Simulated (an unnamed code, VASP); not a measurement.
C in VASP and in the unnamed code

```xyz
4
Lattice="-1.2328 2.1341 0.0000 -1.2328 0.0000 -3.3979 -3.6983 -2.1341 0.0000" Properties=species:S:1:pos:R:3 pbc="T T T"
C    -3.6987   -1.4224   -0.1780
C    -2.4652    0.7113    0.1780
C    -2.4656   -0.7116   -0.0060
C    -1.2327    1.4227    0.0060
```

Change from the starting cell: mode 4 frozen in at -0.086 Å and mode 6 at -0.092 Å (largest displacements).

Alike in both runs: task single point; functional PBE; dispersion D3(BJ); k mesh 14 × 10 × 8; occupations gaussian, width 0.03 eV; no spin polarisation.

|  | VASP | unnamed code |
| --- | --- | --- |
| version | VASP 6.6.1 | unnamed code |
| potentials or method | VASP PAW PBE potentials, release 64 (C) | scalar-relativistic, plane waves, PAW |
| plane-wave cutoff (eV) | 520 | 520 |
| valence electrons in the cell | 16 | 16 |

|  | VASP | unnamed code | unnamed code less VASP |
| --- | --- | --- | --- |
| gap on the k mesh at the Fermi level (eV) | 0.35 | 0.35 | +0.001 |
| least direct gap on the mesh (eV) | 0.54 | 0.54 | 0.000 |
| pressure (GPa) | -3.5 | -3.9 | -0.46 |
| traceless stress, the component that is largest in VASP (GPa) | -1.76 | -1.76 | -0.001 |
| rms of the force components (eV/Å) | 1.043 | 1.049 | +0.0059 |

Atom by atom the forces differ by 0.006 eV/Å (rms over components).

How long it took:

- unnamed code: 9.5 s of wall time on 4 threads of an Arm Neoverse V2, started by `dft run input.yaml --threads 4 --pin off --max-ram 8192MiB --backend cpu --events-out ev --progress --plain --runs-dir out`.

Each time is that of a single run on a shared host, so it is rough. A time includes anything else that the run computed. The unnamed code was a development build. These times show the scale of the cost.
